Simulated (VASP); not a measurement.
Set up this calculation in VASP 6.6.1, as the native input.

```
Task                   : single point
Functional             : PBE
Potentials or basis    : VASP PAW PBE potentials, release 64 (Cu)
Cutoff                 : 600 eV
k mesh                 : 20 × 20 × 20
Occupations            : gaussian, width 0.1 eV
Spin                   : no spin polarisation
Dipole correction      : no
Further INCAR settings : ALGO = Normal; EDIFF = 1e-06; NBANDS = 12
```

The structure of Cu lies in POSCAR:

```
Cu
1.0
    0.0000000000      1.8144667889      1.8144667889
    1.8144667889      0.0000000000      1.8144667889
    1.8144667889      1.8144667889      0.0000000000
Cu
1
Direct
    0.0000000000      0.0000000000      0.0000000000
```

One way to write it, as run:

INCAR

```
SYSTEM = Cu
PREC = Accurate
ENCUT = 600
EDIFF = 1E-6
ISMEAR = 0
SIGMA = 0.1
LREAL = .FALSE.
LASPH = .TRUE.
NELM = 120
ALGO = Normal
ISIF = 2
LWAVE = .FALSE.
LCHARG = .TRUE.
GGA = PE
LELF = .TRUE.
LVHAR = .TRUE.
NBANDS = 12
GGA_COMPAT = .FALSE.
```

KPOINTS

```
regular mesh
0
G
  20 20 20
  0 0 0
```

Potentials or basis: VASP PAW PBE potentials, release 64 (Cu).

Command:

```bash
$ cat potpaw_PBE.64/Cu/POTCAR > POTCAR
$ mpirun -np 1 vasp_std > vasp.out
```

It gave:

```yaml
Pressure: 0.7 GPa
Band_gap_on_the_k_mesh: zero (an odd number of electrons rules out a gap without spin polarisation)
```

Run time: 51 s on 1 thread of Intel Xeon 8259CL (shared host), peak memory 0.17 GiB.
